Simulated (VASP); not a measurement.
Write the native input for VASP 6.6.1 that does the following.

```
Task                   : single point
Functional             : PBE
Dispersion             : D3(BJ)
Potentials or basis    : VASP PAW PBE potentials, release 64 (C, H)
Cutoff                 : 520 eV
k mesh                 : 1 × 1 × 1
Occupations            : gaussian, width 0.005 eV
Spin                   : no spin polarisation
Dipole correction      : no
Further INCAR settings : ALGO = Normal; EDIFF = 1e-06; NBANDS = 13; NELMDL = -8
```

The structure of C2H2 lies in POSCAR:

```
HC
1.0
   12.7048579379      0.0000000000      0.0000000000
    0.0000000000     13.2048579379      0.0000000000
    0.0000000000      0.0000000000     13.7048579379
C H
2 2
Direct
    0.4715188700      0.5224566100      0.4725301800
    0.5348723500      0.4877187200      0.5289157200
    0.4153004000      0.5532027000      0.4224472300
    0.5909782500      0.4569033000      0.5790675300
```

The input as run:

INCAR

```
PREC = Accurate
ENCUT = 520
EDIFF = 1E-6
ISMEAR = 0
SIGMA = 0.005
LREAL = F
LASPH = T
NELM = 120
ALGO = Normal
ISIF = 2
LWAVE = F
LCHARG = T
GGA = PE
IVDW = 12
LELF = T
LVHAR = T
NBANDS = 13
GGA_COMPAT = F
NELMDL = -8
```

KPOINTS

```
regular mesh
0
Gamma
  1 1 1
```

Potentials or basis: VASP PAW PBE potentials, release 64 (C, H).

Command:

```bash
$ cat potpaw_PBE.64/C/POTCAR potpaw_PBE.64/H/POTCAR > POTCAR
$ mpirun -np 1 vasp_gam > vasp.out
```

It gave:

| Quantity | Value |
| --- | --- |
| Largest force | 0.109 eV/Å |
| Gap between the frontier levels | 6.74 eV |
| Dispersion energy per atom | -0.009 eV |

Run time: 2.1 min on 1 thread of Intel Xeon 8481C, on a shared host, peak memory 1.6 GiB.
